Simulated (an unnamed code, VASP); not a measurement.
Two plane-wave programs on HfO2

```
Hf O
1.0
    -0.10746    2.49760    2.49760
     2.49760   -0.10746    2.49760
     2.49760    2.49760   -0.10746
Hf O
1 2
Direct
  0.00000 0.00000 0.00000
  0.25342 0.25342 0.25342
  0.74658 0.74658 0.74658
```

Change from the starting cell: epitaxial_111 strain +3.0%.

Alike in both runs: task single point; functional HSE06; k mesh 6 × 6 × 6; no spin polarisation.

|  | VASP | unnamed code |
| --- | --- | --- |
| version | VASP 6.6.1 | unnamed code |
| potentials or method | VASP PAW PBE potentials, release 64 (Hf_pv, O) | plane waves, PAW |
| plane-wave cutoff (eV) | 520 | 420 |
| occupations | gaussian, width 0.01 eV | fixed |
| valence electrons in the cell | 22 | 38 |

The unnamed code gave:

* gap on the k mesh at the Fermi level (eV): 5.36
* pressure (GPa): -6.3
* traceless stress, the component that is largest in VASP (GPa): 3.10
* rms of the force components (eV/Å): 0.009

**Question.** Estimate VASP's values.

**Answer.** gap on the k mesh at the Fermi level (eV): 5.31; pressure (GPa): -10.9; traceless stress, the component that is largest in VASP (GPa): 2.91; rms of the force components (eV/Å): 0.031.

Atom by atom the forces differ by 0.022 eV/Å (rms over components). One of these differences is far larger than is usual between the two programs; its cause wasn't traced. VASP's potentials hold 22 valence electrons a cell and the unnamed code's 38, so a difference there can come from the potentials and not from the codes. The unnamed code's warnings: stress exchange threshold loose, stress scf threshold loose.

Spin-orbit coupling is off throughout.

Run times:

|  | VASP | unnamed code |
| --- | --- | --- |
| wall time | not given | 39 s |
| run on | 4 cores (one MPI rank each) | 2 threads |
| processor | Intel Xeon Platinum 8259CL (Skylake/Cascade Lake) | AMD EPYC 7R13 (Zen 3) |
| GPUs | none | 1 NVIDIA H100 GPU |
| launch command | `mpirun -np 4 vasp_std > vasp.out` | not recorded |

Each run was timed once on a host shared with other jobs, which can slow it. A run may also have computed things that aren't shown. The unnamed code was a development build.
